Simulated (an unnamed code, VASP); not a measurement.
## One calculation of Yb, two programs

```xyz
1
Lattice="0.0000 2.7427 2.7427 2.7427 0.0000 2.7427 2.7427 2.7427 0.0000" Properties=species:S:1:pos:R:3 pbc="T T T"
Yb    0.0000    0.0000    0.0000
```

Change from the starting cell: volume scaled by 1.02.

Alike in both runs: task single point; functional PBEsol; k mesh 12 × 12 × 12; occupations fermi-dirac, width 0.03 eV; no spin polarisation.

|  | VASP | unnamed code |
| --- | --- | --- |
| version | VASP 6.6.1 | unnamed code |
| potentials or method | VASP PAW PBE potentials, release 64 (Yb), cutoff 520 eV | all-electron LAPW, scalar-relativistic |

```tsv
	VASP	unnamed code	unnamed code less VASP
pressure (GPa)	-3.1	-3.3	-0.27
```

VASP's potentials were made for PBE, not for PBEsol. The unnamed code ran all-electron here, and VASP with PAW potentials.

Spin-orbit coupling is off throughout.

How long it took:

- unnamed code: 8.7 s of wall time on 1 thread (processor not recorded), started by `dft run input.yaml --threads 1 --pin off --max-ram 3072MiB --backend cpu --events-out ev --progress --plain --runs-dir out`.

Each run was timed once on a shared host, so it is rough. A time includes anything else that the run computed. The unnamed code was a development build. These times show the scale of the cost.
